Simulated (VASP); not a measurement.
# Pd (Fm-3m) in VASP: elastic constants with LDA

Aim: the elastic constants of Pd with LDA.

Everything below comes from runs of VASP 6.6.1. Logs are shortened: lines on timing, memory, paths and dates and some standing lists are left out, and cuts for length are marked.

## (1) The cell of the first run

Symmetry: Fm-3m, No. 225, cubic system. Conventional cell: a = 3.805 Å, b = 3.805 Å, c = 3.805 Å, α = 90.00°, β = 90.00°, γ = 90.00°. Within 3.5 Å of Pd (site symmetry m-3m) lie 12 Pd at 2.69 Å.

## (2) Elastic constants, LDA

Input file INCAR:

```
ALGO = Normal ; EDIFF = 1E-8
ENCUT = 600 ; IBRION = 6
ISIF = 3 ; ISMEAR = -1
LASPH = T ; LCHARG = F
LREAL = F ; LWAVE = F
NELM = 60 ; NFREE = 2
NSW = 1 ; POTIM = 0.015
PREC = Accurate ; SIGMA = 0.1
```

Input file KPOINTS:

```
k-points
0
Gamma
  24 24 24
```

Input file POSCAR:

```
Pd
1.0
    0.0000000000      1.9024855199      1.9024855199
    1.9024855199      0.0000000000      1.9024855199
    1.9024855199      1.9024855199      0.0000000000
Pd
1
Direct
    0.0000000000      0.0000000000      0.0000000000
```

Potentials or basis: VASP PAW LDA potentials, release 64 (Pd).

Run with:

```console
$ cat potpaw_LDA.64/Pd/POTCAR > POTCAR
$ mpirun -np 1 vasp_std > vasp.out
```

OUTCAR:

```text
EDIFF = 1E-8
   ENCUT = 600
   IBRION = 6
   ISIF = 3
   ISMEAR = -1
   LASPH = T
   LREAL = F
   NELM = 60
   NFREE = 2
   NSW = 1
   POTIM = 0.015
   PREC = Accurate

 ion  position               nearest neighbor table
   1  0.000  0.000  0.000-

  LATTYP: Found a face centered cubic cell.
 ALAT       =     3.8049710398

  Lattice vectors:

 A1 = (   0.0000000000,   1.9024855199,   1.9024855199)
 A2 = (   1.9024855199,   0.0000000000,   1.9024855199)
 A3 = (   1.9024855199,   1.9024855199,   0.0000000000)

Analysis of symmetry for initial positions (statically):
=====================================================================
 Subroutine PRICEL returns:
 Original cell was already a primitive cell.

 Routine SETGRP: Setting up the symmetry group for a
 face centered cubic supercell.

 Subroutine GETGRP returns: Found 48 space group operations
 (whereof 48 operations were pure point group operations)
 out of a pool of 48 trial point group operations.

The static configuration has the point symmetry O_h .

Analysis of symmetry for dynamics (positions and initial velocities):
=====================================================================
 Subroutine PRICEL returns:
 Original cell was already a primitive cell.

 Routine SETGRP: Setting up the symmetry group for a
 face centered cubic supercell.

 Subroutine GETGRP returns: Found 48 space group operations
 (whereof 48 operations were pure point group operations)
 out of a pool of 48 trial point group operations.

The dynamic configuration has the point symmetry O_h .

 Subroutine INISYM returns: Found 48 space group operations
 (whereof 48 operations are pure point group operations),
 and found     1 'primitive' translations

----------------------------------------------------------------------------------------

                                     Primitive cell

  volume of cell :      13.7719

  direct lattice vectors                    reciprocal lattice vectors
     0.000000000  1.902485520  1.902485520    -0.262814090  0.262814090  0.262814090
     1.902485520  0.000000000  1.902485520     0.262814090 -0.262814090  0.262814090
     1.902485520  1.902485520  0.000000000     0.262814090  0.262814090 -0.262814090

  length of vectors
     2.690520824  2.690520824  2.690520824     0.455207356  0.455207356  0.455207356

  position of ions in fractional coordinates (direct lattice)
     0.000000000  0.000000000  0.000000000

  ion indices of the primitive-cell ions
   primitive index   ion index
                 1           1

----------------------------------------------------------------------------------------

 KPOINTS: k-points

Automatic generation of k-mesh.
 Grid dimensions read from file:
 generate k-points for:   24   24   24

 Generating k-lattice:

  Cartesian coordinates                     Fractional coordinates (reciprocal lattice)
    -0.010950587  0.010950587  0.010950587     0.041666667  0.000000000  0.000000000
     0.010950587 -0.010950587  0.010950587     0.000000000  0.041666667  0.000000000
     0.010950587  0.010950587 -0.010950587     0.000000000  0.000000000  0.041666667

  Length of vectors
     0.018966973  0.018966973  0.018966973

  Shift w.r.t. Gamma in fractional coordinates (k-lattice)
     0.000000000  0.000000000  0.000000000

[... 94 lines left out ...]
  ---------------------------------------------------
  ext. energy  EPLUGINS =         0.00000000
  ---------------------------------------------------
  free energy    TOTEN  =        -6.51899360 eV

  energy without entropy =       -6.46044178  energy(sigma->0) =       -6.48971769

------------------------ aborting loop because EDIFF is reached ----------------------------------------

  FORCE on cell =-STRESS in cart. coord.  units (eV):
  Direction    XX          YY          ZZ          XY          YZ          ZX
  --------------------------------------------------------------------------------------
  -------------------------------------------------------------------------------------
  Total        0.6230473      0.6230473      0.6230473      0.0000000      0.0000000     -0.0000000
  in kB       72.4832285     72.4832285     72.4832285      0.0000000      0.0000000     -0.0000000
  external PRESSURE =      72.4832285 kB  Pullay stress =       0.0000000 kB
[... 86 lines left out ...]
  FREE ENERGIE OF THE ION-ELECTRON SYSTEM (eV)
  ---------------------------------------------------
  free  energy   TOTEN  =        -6.5065003612 eV

  energy  without entropy=       -6.4489654473  energy(sigma->0) =       -6.47773290

[... ionic steps 4 to 12 ...]

--------------------------------------- Ionic step       13  -------------------------------------------

 number of electron      10.0000001 magnetization

------------------------ aborting loop because EDIFF is reached ----------------------------------------
[... 65 lines left out ...]
--------------------------------------- Ionic step       15  -------------------------------------------

 number of electron      10.0000001 magnetization

 Free energy of the ion-electron system (eV)
  ---------------------------------------------------
  ext. energy  EPLUGINS =         0.00000000
  ---------------------------------------------------
  free energy    TOTEN  =        -6.51899342 eV

  energy without entropy =       -6.46044161  energy(sigma->0) =       -6.48971751

 E-fermi :  10.8520     XC(G=0): -13.9404

 val. band max:       10.8500380819   @ k =   0.5000   0.2500   0.0417
 cond. band min:      10.8548823356   @ k =   0.3750   0.1250   0.0417
 fundamental gap:      0.0048442537
 Fermi energy:        10.8519552908

 k-point     1 :       0.0000    0.0000    0.0000
  band No.  band energies     occupation
      1       3.0314      2.00000
      2       7.6157      2.00000
      3       7.6157      2.00000
      4       7.6157      2.00000
      5       9.4528      2.00000
      6       9.4528      2.00000
      7      27.9474      0.00000
      8      33.0638      0.00000
      9      33.0638      0.00000
[... 265 lines left out ...]
 k-point    24 :       0.4583    0.0417    0.0000
  band No.  band energies     occupation
      1       4.9693      2.00000
      2       7.5492      2.00000
      3       7.6423      2.00000
      4      10.1352      1.99846
      5      10.7773      1.35701
      6      11.6604      0.00062
      7      19.3017      0.00000
      8      27.5259      0.00000
      9      32.2810      0.00000

 [... further k-points ...]

------------------------ aborting loop because EDIFF is reached ----------------------------------------

  FORCE on cell =-STRESS in cart. coord.  units (eV):
  Direction    XX          YY          ZZ          XY          YZ          ZX
  --------------------------------------------------------------------------------------
  -------------------------------------------------------------------------------------
  Total        0.6230464      0.6230464      0.6230464      0.0000000     -0.0000000     -0.0000000
  in kB       72.4831217     72.4831217     72.4831217      0.0000000     -0.0000000     -0.0000000
  external PRESSURE =      72.4831217 kB  Pullay stress =       0.0000000 kB
[... 16 lines left out ...]
  FREE ENERGIE OF THE ION-ELECTRON SYSTEM (eV)
  ---------------------------------------------------
  free  energy   TOTEN  =        -6.5189934169 eV

  energy  without entropy=       -6.4604416120  energy(sigma->0) =       -6.48971751

 INTERNAL STRAIN TENSORS FROM STRAINED CELLS
 ============================================

 INTERNAL STRAIN TENSOR FOR ION    1 for displacements in x,y,z  (eV/Angst):
          X           Y           Z          XY          YZ          ZX
  --------------------------------------------------------------------------------
  x     0.00000    -0.00000     0.00000     0.00000     0.00000    -0.00000
  y     0.00000    -0.00000     0.00000    -0.00000     0.00000     0.00000
  z    -0.00000     0.00000     0.00000     0.00000     0.00000     0.00000

 INTERNAL STRAIN TENSORS FROM DISPLACED ATOMS
 ============================================

 INTERNAL STRAIN TENSOR FOR ION    1 for displacements in x,y,z  (eV/Angst):
          X           Y           Z          XY          YZ          ZX
  --------------------------------------------------------------------------------
  x     0.00000     0.00000     0.00000     0.00000     0.00000     0.00000
  y     0.00000     0.00000     0.00000     0.00000     0.00000     0.00000
  z     0.00000     0.00000     0.00000     0.00000     0.00000     0.00000

 Eigenvectors and eigenvalues of the dynamical matrix
 ----------------------------------------------------

   1 f/i=    0.000000 THz     0.000000 2PiTHz    0.000000 cm-1     0.000000 meV
             X         Y         Z           dx          dy          dz
      0.000000  0.000000  0.000000     0.734272   -0.678855    0.000000

   2 f/i=    0.000000 THz     0.000000 2PiTHz    0.000000 cm-1     0.000000 meV
             X         Y         Z           dx          dy          dz
      0.000000  0.000000  0.000000    -0.678855   -0.734272    0.000000

   3 f/i=    0.000000 THz     0.000000 2PiTHz    0.000000 cm-1     0.000000 meV
             X         Y         Z           dx          dy          dz
      0.000000  0.000000  0.000000     0.000000    0.000000    1.000000

--------------------------------------------------------------------------------------------------------

 ELASTIC MODULI CONTR FROM IONIC RELAXATION (kBar)
 Direction    XX          YY          ZZ          XY          YZ          ZX
 --------------------------------------------------------------------------------
 XX           0.0000      0.0000      0.0000      0.0000      0.0000      0.0000
 YY           0.0000      0.0000      0.0000      0.0000      0.0000      0.0000
 ZZ           0.0000      0.0000      0.0000      0.0000      0.0000      0.0000
 XY           0.0000      0.0000      0.0000      0.0000      0.0000      0.0000
 YZ           0.0000      0.0000      0.0000      0.0000      0.0000      0.0000
 ZX           0.0000      0.0000      0.0000      0.0000      0.0000      0.0000
 --------------------------------------------------------------------------------

 TOTAL ELASTIC MODULI (kBar)
 Direction    XX          YY          ZZ          XY          YZ          ZX
 --------------------------------------------------------------------------------
 XX        3089.2343   2308.1001   2308.1001      0.0000      0.0000      0.0000
 YY        2308.1001   3089.2343   2308.1001      0.0000     -0.0000      0.0000
 ZZ        2308.1001   2308.1001   3089.2343      0.0000      0.0000      0.0000
 XY           0.0000      0.0000      0.0000   1056.4602      0.0000      0.0000
 YZ           0.0000     -0.0000      0.0000      0.0000   1056.4602      0.0000
 ZX           0.0000      0.0000      0.0000      0.0000      0.0000   1056.4602
 --------------------------------------------------------------------------------
```

It took 24 min on 1 thread of Intel Xeon Platinum 8488C (Sapphire Rapids), shared host; peak memory 1.1 GiB.

Results:

```yaml
Elastic_constants_C11_C12_C44: 316, 238, 106 GPa
Voigt_bulk_modulus: 264 GPa
```

Elastic tensor in Voigt notation (GPa, in the Cartesian axes of the cell as first typed):
```
316 238 238   0   0   0
238 316 238   0   0   0
238 238 316   0   0   0
  0   0   0 106   0   0
  0   0   0   0 106   0
  0   0   0   0   0 106
```

Clamped-ion elastic tensor (GPa):
```
316 238 238   0   0   0
238 316 238   0   0   0
238 238 316   0   0   0
  0   0   0 106   0   0
  0   0   0   0 106   0
  0   0   0   0   0 106
```

Pressure term: the cell is under a pressure of 7.2 GPa, the mean of the first three numbers on the first "in kB" line of OUTCAR. VASP's IBRION = 6 tables leave the pressure out of the nine constants of the upper-left block (C11, C12, …, C33). This is a convention, and it matters only for a stressed cell: the moduli and the test of stability need the slopes of stress against strain, which include it. So 7.2 GPa was added to those nine, and the others, such as C44, are unchanged. That makes C11 316 GPa in place of 309, and the Voigt bulk modulus 264 GPa in place of 257. The table in the OUTCAR excerpt is as VASP printed it.

Caveat: the cell is under stress, which shifts elastic constants.
